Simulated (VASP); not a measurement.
Wanted: the native input for a VASP 6.6.1 run.

```yaml
Task: single point
Functional: PBE
Potentials_or_basis: VASP PAW PBE potentials, release 64 (Si, P)
Cutoff: 500 eV
k_mesh: 3 × 3 × 3
Occupations: gaussian, width 0.2 eV
Spin: no spin polarisation
Dipole_correction: no
Further_INCAR_settings: ALGO = Normal; EDIFF = 1e-06; NBANDS = 28
```

The structure of Si5P3 lies in POSCAR:

```
Si5P3
1.0
    5.5062685552      0.0000000000      0.0000000000
    0.0000000000      5.5062685552      0.0000000000
    0.0000000000      0.0000000000      4.7956414617
Si P
5 3
Direct
    0.7984443474      0.5000000000      0.1364225194
    0.2015556526      0.5000000000      0.1364225194
    0.5000000000      0.7984443474      0.1364225194
    0.5000000000      0.2015556526      0.1364225194
    0.0000000000      0.0000000000      0.6742483439
    0.5000000000      0.0000000000      0.6993567041
    0.0000000000      0.5000000000      0.6993567041
    0.0000000000      0.0000000000      0.1869325402
```

The cell was generated, and may not be a known phase.

The input as run:

INCAR

```
ALGO = Normal
EDIFF = 1E-6
ENCUT = 500
GGA = PE
GGA_COMPAT = False
ISIF = 2
ISMEAR = 0
LASPH = True
LCHARG = True
LELF = True
LREAL = False
LVHAR = True
LWAVE = False
NBANDS = 28
NELM = 120
PREC = Accurate
SIGMA = 0.2
```

KPOINTS

```
k-points
0
Gamma
  3 3 3
```

Potentials or basis: VASP PAW PBE potentials, release 64 (Si, P).

Command:

```sh
$ cat potpaw_PBE.64/Si/POTCAR potpaw_PBE.64/P/POTCAR > POTCAR
$ mpirun -np 1 vasp_std > vasp.out
```

It gave:

```yaml
Pressure: -0.1 GPa
Largest_force: 0.024 eV/Å
Band_gap_on_the_k_mesh: zero (an odd number of electrons rules out a gap without spin polarisation)
```

Caveat: the k points lie up to 0.44 Å⁻¹ apart, too coarse for converged energies and pressures of a metal; an odd number of electrons without spin polarisation forces a metal; a magnetic or distorted state may lie lower.

Wall time 34 s on 1 thread of Intel Xeon 8481C (shared host), peak memory 0.22 GiB.
